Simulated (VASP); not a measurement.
Wanted: the native input for a VASP 6.6.1 run.

```yaml
Task: single point
Functional: PBE
Potentials_or_basis: VASP PAW PBE potentials, release 64 (W_sv, C)
Cutoff: 600 eV
k_mesh: 4 × 4 × 4
Occupations: gaussian, width 0.2 eV
Spin: no spin polarisation
Dipole_correction: no
Further_INCAR_settings: ALGO = Normal; EDIFF = 1e-06; NBANDS = 46
```

The structure of W5C lies in POSCAR:

```
W5C
1.0
    0.0000000000      4.0005029974      4.0005029974
    4.0005029974      0.0000000000      4.0005029974
    4.0005029974      4.0005029974      0.0000000000
W C
5 1
Direct
    0.3872276051      0.3872276051      0.3872276051
    0.3872276051      0.3872276051      0.8383171848
    0.3872276051      0.8383171848      0.3872276051
    0.8383171848      0.3872276051      0.3872276051
    0.7500000000      0.7500000000      0.7500000000
    0.2500000000      0.2500000000      0.2500000000
```

The cell was generated, and may not be a known phase.

The input as run:

INCAR

```
SYSTEM = W5C
PREC = Accurate ; ENCUT = 600
EDIFF = 1E-6 ; ISMEAR = 0
SIGMA = 0.2 ; LREAL = .FALSE.
LASPH = .TRUE. ; NELM = 120
ALGO = Normal ; ISIF = 2
LWAVE = .FALSE. ; LCHARG = .FALSE.
GGA = PE ; NBANDS = 46
GGA_COMPAT = .FALSE.
```

KPOINTS

```
regular mesh
0
G
  4 4 4
  0 0 0
```

Potentials or basis: VASP PAW PBE potentials, release 64 (W_sv, C).

Launch:

```bash
$ cat potpaw_PBE.64/W_sv/POTCAR potpaw_PBE.64/C/POTCAR > POTCAR
$ mpirun -np 1 vasp_std > vasp.out
```

Results of the run:

| Quantity | Value |
| --- | --- |
| Pressure | 0.3 GPa |
| Largest force | 0.009 eV/Å |
| Band gap on the k mesh | zero (bands 37 and 38 overlap by 1.39 eV) |

Caveat: spin-orbit coupling is left out, which moves the levels of the heavy elements.

It took 79 s on 1 thread of Intel Xeon 8481C (shared host), peak memory 0.33 GiB.
